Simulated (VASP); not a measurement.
Write the native input for VASP 6.6.1 that does the following.

* Task: G0W0 quasiparticle levels
* Functional: PBE
* Potentials or basis: VASP PAW PBE potentials, release 64 (Li_GW, H_GW)
* Cutoff: 500 eV
* k mesh: 6 × 6 × 6
* Occupations: gaussian, width 0.01 eV
* Spin: no spin polarisation
* Dipole correction: no
* GW scheme: G0W0
* GW iterations: 1
* Cutoff of the response function: 80
* Frequency points: 96
* Empty bands: 60
* Further INCAR settings: ALGO = EVGW0; EDIFF = 1e-08; NBANDS = 62

LiH:

```
CELL_PARAMETERS angstrom
3.25583 0.00000 0.00000
-1.62791 2.81963 0.00000
0.00000 0.00000 4.06844
ATOMIC_POSITIONS crystal
Li 0.33333 0.66667 0.93749
Li 0.66667 0.33333 0.43749
H 0.33333 0.66667 0.43751
H 0.66667 0.33333 0.93751
```

These files were run (other wordings do the same):

POSCAR

```
LiH
1.0
    3.2558279722      0.0000000000      0.0000000000
   -1.6279139861      2.8196297343      0.0000000000
    0.0000000000      0.0000000000      4.0684430029
Li H
2 2
Direct
    0.3333333333      0.6666666667     -0.0625093485
    0.6666666667      0.3333333333      0.4374906515
    0.3333333333      0.6666666667      0.4375093485
    0.6666666667      0.3333333333      0.9375093485
```

INCAR.step1

```
SYSTEM = LiH
ALGO = Normal
EDIFF = 1E-8
ENCUT = 500
GGA = PE
ISMEAR = 0
LASPH = .TRUE.
LCHARG = .FALSE.
LREAL = .FALSE.
LWAVE = .TRUE.
NELM = 100
PREC = Accurate
SIGMA = 0.01
```

INCAR.step2

```
SYSTEM = LiH
ALGO = Exact
EDIFF = 1E-8
ENCUT = 500
GGA = PE
ISMEAR = 0
ISTART = 1
LASPH = .TRUE.
LCHARG = .FALSE.
LOPTICS = .TRUE.
LREAL = .FALSE.
LWAVE = .TRUE.
NBANDS = 62
NELM = 1
PREC = Accurate
SIGMA = 0.01
```

INCAR.step3

```
SYSTEM = LiH
ALGO = EVGW0
EDIFF = 1E-8
ENCUT = 500
ENCUTGW = 80.0
GGA = PE
ISMEAR = 0
ISTART = 1
LASPH = .TRUE.
LCHARG = .FALSE.
LREAL = .FALSE.
LWAVE = .FALSE.
NBANDS = 62
NBANDSGW = 10
NELMGW = 1
NOMEGA = 96
OMEGAMAX = 20
PREC = Accurate
PRECFOCK = Fast
SIGMA = 0.01
```

KPOINTS

```
k-points
0
G
  6 6 6
  0 0 0
```

Potentials or basis: VASP PAW PBE potentials, release 64 (Li_GW, H_GW).

Launch:

```bash
$ cat potpaw_PBE.64/Li_GW/POTCAR potpaw_PBE.64/H_GW/POTCAR > POTCAR
$ cp INCAR.step1 INCAR
$ mpirun -np 1 vasp_std > vasp.out
$ cp INCAR.step2 INCAR
$ mpirun -np 1 vasp_std > vasp.out
$ cp INCAR.step3 INCAR
$ mpirun -np 1 vasp_std > vasp.out
```

Results of the run:

| Property | Result |
| --- | --- |
| Quasiparticle gap | 3.67 eV |
| Least direct quasiparticle gap | 5.08 eV |
| Band gap of the starting levels on the mesh | 1.83 eV |
| Least direct gap of the starting levels on the mesh | 3.07 eV |

Caveat: the k points lie up to 0.37 Å⁻¹ apart; bands, screening cutoff and mesh are small and nothing is extrapolated, so the quasiparticle values aren't converged; the structure was generated, so it needn't be the stable form of LiH.

Wall time 3.6 min on 1 thread of AMD EPYC 9R45 96-Core Processor (Zen 5) (shared host), peak memory 0.65 GiB.
